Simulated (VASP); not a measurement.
# FeO (R-3m) in VASP: a series of runs

Runs on FeO. Level: PBEsol. Tasks: single point.

Everything below comes from runs of VASP 6.6.1. Logs are shortened: lines on timing, memory, paths and dates and some standing lists are left out, and cuts for length are marked.

**1. The cell of the first run**

The typed cell holds 2 atoms: a = 2.941 Å, b = 2.941 Å, c = 2.941 Å, α = 59.98°, β = 59.98°, γ = 59.98°.

**2. Single point, PBEsol, collinear spin, ferromagnetic start (8.99 Å³/atom)**

Contents of INCAR:

```
PREC = Accurate ; ENCUT = 520
EDIFF = 1E-6 ; ISMEAR = 0
SIGMA = 0.1 ; LREAL = F
LASPH = T ; NELM = 150
ALGO = Normal ; ISIF = 2
LWAVE = F ; LCHARG = F
ISPIN = 2 ; MAGMOM = 3.76 0.37
LORBIT = 11 ; LMAXMIX = 4
GGA = PS ; NBANDS = 18
```

Contents of KPOINTS:

```
Automatic mesh
0
Gamma
  18 18 18
```

Contents of POSCAR:

```
FeO
1.0
    1.4701985188      0.8488195106      2.4019648418
   -1.4701985188      0.8488195106      2.4019648418
    0.0000000000     -1.6976390212      2.4019648418
Fe O
1 1
Direct
    0.0000000000      0.0000000000      0.0000000000
    0.5000000000      0.5000000000      0.5000000000
```

Potentials or basis: VASP PAW PBE potentials, release 64 (Fe, O).

Run with:

```console
$ cat potpaw_PBE.64/Fe/POTCAR potpaw_PBE.64/O/POTCAR > POTCAR
$ mpirun -np 1 vasp_std > vasp.out
```

OUTCAR:

```text
PREC = Accurate
   ENCUT = 520
   EDIFF = 1E-6
   ISMEAR = 0
   LREAL = F
   LASPH = T
   NELM = 150
   ISIF = 2
   ISPIN = 2
   LORBIT = 11
   GGA = PS

 ion  position               nearest neighbor table
   1  0.000  0.000  0.000-   2 2.08   2 2.08   2 2.08   2 2.08   2 2.08   2 2.08
   2  0.500  0.500  0.500-   1 2.08   1 2.08   1 2.08   1 2.08   1 2.08   1 2.08

  LATTYP: Found a trigonal (rhomboedric) cell.
 ALAT       =     2.9413285004
 COS(alpha) =     0.5003166308

  Lattice vectors:

 A1 = (   1.4701985188,   0.8488195106,   2.4019648418)
 A2 = (  -1.4701985188,   0.8488195106,   2.4019648418)
 A3 = (   0.0000000000,  -1.6976390212,   2.4019648418)

Analysis of symmetry for initial positions (statically):
=====================================================================
 Subroutine PRICEL returns:
 Original cell was already a primitive cell.

 Routine SETGRP: Setting up the symmetry group for a
 trigonal (rhombohedral) supercell.

 Subroutine GETGRP returns: Found 12 space group operations
 (whereof 12 operations were pure point group operations)
 out of a pool of 12 trial point group operations.

The static configuration has the point symmetry D_3d.

Analysis of symmetry for dynamics (positions and initial velocities):
=====================================================================
 Subroutine PRICEL returns:
 Original cell was already a primitive cell.

 Routine SETGRP: Setting up the symmetry group for a
 trigonal (rhombohedral) supercell.

 Subroutine GETGRP returns: Found 12 space group operations
 (whereof 12 operations were pure point group operations)
 out of a pool of 12 trial point group operations.

The dynamic configuration has the point symmetry D_3d.

Analysis of structural, dynamic, and magnetic symmetry:
=====================================================================
 Subroutine PRICEL returns:
 Original cell was already a primitive cell.

 Routine SETGRP: Setting up the symmetry group for a
 trigonal (rhombohedral) supercell.

 Subroutine GETGRP returns: Found 12 space group operations
 (whereof 12 operations were pure point group operations)
 out of a pool of 12 trial point group operations.

The overall configuration has the point symmetry D_3d.

 Subroutine INISYM returns: Found 12 space group operations
 (whereof 12 operations are pure point group operations),
 and found     1 'primitive' translations

[... 115 lines left out ...]
  volume/ion in A,a.u.               =       8.99        60.68
  Fermi-wavevector in a.u.,A,eV,Ry     =   1.505963  2.845858 30.857005  2.267926
  Thomas-Fermi vector in A             =   2.616743
   LORBIT       =     11    0 simple, 1 ext, 2 COOP (PROOUT), +10 PAW based schemes
   GGA     = PS    functional components
   LHFCALC =     F    Hartree Fock is set to
   AEXX    =    0.0000 exact exchange contribution
   IVDW    =     0    specifies the selected vdW correction
   LEPSILON=     F    determine dielectric tensor
   LRPA    =     F    only Hartree local field effects (RPA)
 spin polarized calculation
 Gauss-broadening in eV      SIGMA  =   0.10
  energy-cutoff  :      520.00
  volume of cell :       17.98
 maximum number of plane-waves:       531
 NGX is ok and might be reduce to    24

 number of electron      14.0000005 magnetization       3.9487108

 Free energy of the ion-electron system (eV)
  ---------------------------------------------------
  ext. energy  EPLUGINS =         0.00000000
  ---------------------------------------------------
  free energy    TOTEN  =       -15.80937671 eV

  energy without entropy =      -15.80186368  energy(sigma->0) =      -15.80562020

 E-fermi :   7.2822     XC(G=0): -13.0192

 val. band max:        7.2821142935   @ k =  -0.3889   0.3889   0.2778
 cond. band min:       7.2824389554   @ k =  -0.3889   0.3333   0.2222
 fundamental gap:      0.0003246619
 Fermi energy:         7.2821845163

 spin component 1

 k-point     1 :       0.0000    0.0000    0.0000
  band No.  band energies     occupation
      1     -14.3454      1.00000
      2       3.0485      1.00000
      3       3.0518      1.00000
      4       3.0518      1.00000
      5       3.2959      1.00000
      6       3.2983      1.00000
[... 493 lines left out ...]
     17      34.5902      0.00000
     18      36.9166      0.00000

 [... further k-points ...]

 spin component 2

 k-point     1 :       0.0000    0.0000    0.0000
  band No.  band energies     occupation
      1     -13.7604      1.00000
      2       3.6766      1.00000
      3       3.6800      1.00000
      4       3.6800      1.00000
      5       6.3581      1.00000
      6       6.3613      1.00000
[... 493 lines left out ...]
     17      35.5460      0.00000
     18      37.9938      0.00000

 [... further k-points ...]

------------------------ aborting loop because EDIFF is reached ----------------------------------------

  FORCE on cell =-STRESS in cart. coord.  units (eV):
  Direction    XX          YY          ZZ          XY          YZ          ZX
  --------------------------------------------------------------------------------------
  -------------------------------------------------------------------------------------
  Total        1.6598553      1.6598553      1.6572647      0.0000000      0.0000000      0.0000000
  in kB      147.8671102    147.8671102    147.6363297      0.0000000      0.0000000      0.0000000
  external PRESSURE =     147.7901834 kB  Pullay stress =       0.0000000 kB

 VOLUME and BASIS-vectors are now :
 -----------------------------------------------------------------------------
  energy-cutoff  :      520.00
  volume of cell :       17.98
      direct lattice vectors                 reciprocal lattice vectors
     1.470198519  0.848819511  2.401964842     0.340090126  0.196351126  0.138775276
    -1.470198519  0.848819511  2.401964842    -0.340090126  0.196351126  0.138775276
     0.000000000 -1.697639021  2.401964842     0.000000000 -0.392702252  0.138775276

 POSITION                                       TOTAL-FORCE (eV/Angst)
 -----------------------------------------------------------------------------------
      0.00000      0.00000      0.00000        -0.000000     -0.000000      0.000000
      0.00000      0.00000      3.60295         0.000000      0.000000     -0.000000
 -----------------------------------------------------------------------------------
    total drift:                               -0.000000      0.000000     -0.000000

  FREE ENERGIE OF THE ION-ELECTRON SYSTEM (eV)
  ---------------------------------------------------
  free  energy   TOTEN  =       -15.8093767115 eV

  energy  without entropy=      -15.8018636832  energy(sigma->0) =      -15.80562020

 total charge

# of ion       s       p       d       tot
------------------------------------------
    1        0.325   0.445   6.179   6.950
    2        1.553   3.473   0.000   5.025
--------------------------------------------------
tot          1.878   3.918   6.179  11.975

 magnetization (x)

# of ion       s       p       d       tot
------------------------------------------
    1        0.027   0.024   3.506   3.556
    2        0.034   0.279   0.000   0.314
--------------------------------------------------
tot          0.061   0.303   3.506   3.870
```

OSZICAR:

```text
N       E                     dE             d eps       ncg     rms          rms(c)
DAV:   1     0.655593196188E+02    0.65559E+02   -0.69888E+03 46028   0.938E+02
DAV:   2    -0.142255905549E+02   -0.79785E+02   -0.68117E+02 43114   0.207E+02
DAV:   3    -0.181595064539E+02   -0.39339E+01   -0.38335E+01 48554   0.491E+01
DAV:   4    -0.181850079929E+02   -0.25502E-01   -0.25490E-01 51388   0.376E+00
DAV:   5    -0.181851641073E+02   -0.15611E-03   -0.15611E-03 49736   0.303E-01    0.180E+01
DAV:   6    -0.163156759896E+02    0.18695E+01   -0.11983E+01 55806   0.540E+01    0.188E+01
DAV:   7    -0.158352345595E+02    0.48044E+00   -0.19876E+00 53798   0.289E+01    0.102E+01
DAV:   8    -0.158288078373E+02    0.64267E-02   -0.11910E-01 52556   0.342E+00    0.622E+00
DAV:   9    -0.157993671241E+02    0.29441E-01   -0.49865E-02 66680   0.371E+00    0.159E+00
DAV:  10    -0.158094839209E+02   -0.10117E-01   -0.59513E-03 53552   0.136E+00    0.650E-01
DAV:  11    -0.158093125913E+02    0.17133E-03   -0.49378E-03 61068   0.127E+00    0.505E-02
DAV:  12    -0.158093807965E+02   -0.68205E-04   -0.58667E-04 45334   0.175E-01    0.530E-02
DAV:  13    -0.158093757671E+02    0.50294E-05   -0.12765E-05 59430   0.434E-02    0.251E-02
DAV:  14    -0.158093773110E+02   -0.15438E-05   -0.15211E-05 59606   0.384E-02    0.130E-02
DAV:  15    -0.158093767115E+02    0.59942E-06   -0.61758E-07 24272   0.905E-03
   1 F= -.15809377E+02 E0= -.15805620E+02  d E =-.751303E-02  mag=     3.9487
```

stdout:

```text
POSCAR found type information on POSCAR FeO
 POSCAR found :  2 types and       2 ions
 scaLAPACK will be used
 -----------------------------------------------------------------------------
|                                                                             |
|                                                                             |
|     You enforced a specific xc type in the INCAR file but a different       |
|     I HOPE YOU KNOW WHAT YOU ARE DOING!                                     |
|                                                                             |
 -----------------------------------------------------------------------------

 LDA part: xc-table for (Slater+PW92), standard interpolation
 POSCAR, INCAR and KPOINTS ok, starting setup
 FFT: planning ... GRIDC
 FFT: planning ... GRID_SOFT
 FFT: planning ... GRID
 WAVECAR not read
 entering main loop
```

It took 4.5 min on 1 thread of Intel Xeon Platinum 8259CL at 2.50GHz (Skylake/Cascade Lake), shared host; peak memory 0.4 GiB.

What came out:

| Item | Value |
| --- | --- |
| Free energy | -15.8094 eV |
| Pressure | 14.8 GPa |
| Net moment | 3.95 μB per cell |
| Site moments | Fe +3.56; O +0.31 μB |
| Valence electrons inside the program's atomic spheres | Fe 6.95; O 5.03 |

Levels at points of the mesh, in eV from the Fermi level:
Spin up:
```
           k point  band 5  band 6  band 7  band 8  band 9  band 10  band 11  band 12  band 13  band 14
(0.00, 0.00, 0.00)   -3.99   -3.98   -3.98   -3.67   -3.67     0.66    15.61    17.81    17.82    17.82
(0.50, 0.00, 0.00)   -2.95   -2.95   -2.33    0.07    0.08     4.23     9.48    13.20    13.21    20.86
(0.50, 0.50, 0.00)   -5.16   -3.18   -2.62   -2.62   -2.45     6.03     9.36    11.23    15.91    15.92
(0.50, 0.50, 0.50)   -2.95   -2.95   -2.34    0.07    0.07     4.24     9.47    13.21    13.21    20.87
```
Spin down:
```csv
k point,band 3,band 4,band 5,band 6,band 7,band 8
"(0.00, 0.00, 0.00)",-3.60,-3.60,-0.92,-0.92,-0.92,0.05
"(0.50, 0.00, 0.00)",-5.85,-5.85,0.46,0.46,0.72,3.17
"(0.50, 0.50, 0.00)",-4.92,-4.92,-2.61,0.71,0.88,0.88
"(0.50, 0.50, 0.50)",-5.85,-5.85,0.46,0.46,0.72,3.16
```

Caveat: the cell stands under pressure; the PAW data sets were made with another functional, which shifts forces and pressure a little; a cell with one magnetic atom can't hold antiferromagnetic order, which such compounds often take; semilocal functionals often make such compounds metallic where correlation or magnetic order opens a gap, which also shifts bond lengths. With open d or f shells a metallic result of PBEsol can be an artefact of self-interaction; +U or a hybrid may open a gap.

**3. Single point, PBEsol, collinear spin, ferromagnetic start (9.28 Å³/atom)**

This run uses another cell than the first one, of 9.28 Å³/atom.

Contents of INCAR:

```
SYSTEM = FeO
PREC     = Accurate       ! precision mode
ENCUT    = 520            ! plane-wave cutoff, eV
EDIFF    = 1E-7           ! SCF threshold, eV
ISMEAR   = 0              ! smearing method
SIGMA    = 0.1            ! smearing width, eV
LREAL    = .False.        ! projectors in reciprocal space
LASPH    = .True.         ! aspherical terms in the spheres
NELM     = 150            ! most SCF steps
ALGO     = Normal         ! electronic algorithm
ISIF     = 2              ! what is computed and relaxed
LWAVE    = .False.        ! write WAVECAR
LCHARG   = .False.        ! write CHGCAR
ISPIN    = 2              ! spin polarisation
MAGMOM   = 3.76 0.37      ! initial moments
LORBIT   = 11             ! projections on sites
LMAXMIX  = 4              ! l up to which the mixer works
GGA      = PS             ! functional
NBANDS   = 18             ! bands
```

Contents of KPOINTS:

```
regular mesh
0
Gamma
  18 18 18
  0 0 0
```

Contents of POSCAR:

```
FeO
1.0
    1.4856754300      0.8577551094      2.4272505404
   -1.4856754300      0.8577551094      2.4272505404
    0.0000000000     -1.7155102189      2.4272505404
Fe O
1 1
Direct
    0.0000000000      0.0000000000      0.0000000000
    0.5000000000      0.5000000000      0.5000000000
```

Potentials or basis: VASP PAW PBE potentials, release 64 (Fe, O).

Run with:

```console
$ cat potpaw_PBE.64/Fe/POTCAR potpaw_PBE.64/O/POTCAR > POTCAR
$ mpirun -np 1 vasp_std > vasp.out
```

OUTCAR:

```text
SYSTEM = FeO
   PREC = Accurate
   ENCUT = 520
   EDIFF = 1E-7
   ISMEAR = 0
   LREAL = .False.
   LASPH = .True.
   NELM = 150
   ISIF = 2
   ISPIN = 2
   LORBIT = 11
   GGA = PS

 ion  position               nearest neighbor table
   1  0.000  0.000  0.000-   2 2.10   2 2.10   2 2.10   2 2.10   2 2.10   2 2.10
   2  0.500  0.500  0.500-   1 2.10   1 2.10   1 2.10   1 2.10   1 2.10   1 2.10

  LATTYP: Found a trigonal (rhomboedric) cell.
 ALAT       =     2.9722921285
 COS(alpha) =     0.5003166309

  Lattice vectors:

 A1 = (   1.4856754300,   0.8577551094,   2.4272505404)
 A2 = (  -1.4856754300,   0.8577551094,   2.4272505404)
 A3 = (   0.0000000000,  -1.7155102189,   2.4272505404)
[... 1224 lines left out ...]
 -----------------------------------------------------------------------------
  energy-cutoff  :      520.00
  volume of cell :       18.56
      direct lattice vectors                 reciprocal lattice vectors
     1.485675430  0.857755109  2.427250540     0.336547263  0.194305653  0.137329595
    -1.485675430  0.857755109  2.427250540    -0.336547263  0.194305653  0.137329595
     0.000000000 -1.715510219  2.427250540     0.000000000 -0.388611306  0.137329595

 POSITION                                       TOTAL-FORCE (eV/Angst)
 -----------------------------------------------------------------------------------
      0.00000      0.00000      0.00000         0.000000     -0.000000      0.000000
      0.00000     -0.00000      3.64088        -0.000000      0.000000     -0.000000
 -----------------------------------------------------------------------------------
    total drift:                               -0.000000      0.000000     -0.000000

  FREE ENERGIE OF THE ION-ELECTRON SYSTEM (eV)
  ---------------------------------------------------
  free  energy   TOTEN  =       -15.8499351266 eV

  energy  without entropy=      -15.8438580959  energy(sigma->0) =      -15.84689661

 total charge

# of ion       s       p       d       tot
------------------------------------------
    1        0.315   0.420   6.146   6.882
    2        1.552   3.457   0.000   5.009
--------------------------------------------------
tot          1.867   3.877   6.146  11.890

 magnetization (x)

# of ion       s       p       d       tot
------------------------------------------
    1        0.027   0.023   3.545   3.595
    2        0.033   0.285   0.000   0.319
--------------------------------------------------
tot          0.060   0.308   3.545   3.913
```

Wall time 5.6 min (1 thread of Intel Xeon Platinum 8259CL at 2.50GHz (Skylake/Cascade Lake), shared host); peak memory 0.4 GiB.

Results:

| Property | Result |
| --- | --- |
| Free energy | -15.8499 eV |
| Pressure | 7.4 GPa |
| Band gap on the k mesh | zero (filled and empty bands overlap) |
| Net moment | 4.00 μB per cell |
| Site moments | Fe +3.60; O +0.32 μB |
| Valence electrons inside the program's atomic spheres | Fe 6.88; O 5.01 |

Caveat: the cell stands under pressure; the PAW data sets were made with another functional, which shifts forces and pressure a little; a cell with one magnetic atom can't hold antiferromagnetic order, which such compounds often take; semilocal functionals often make such compounds metallic where correlation or magnetic order opens a gap, which also shifts bond lengths.
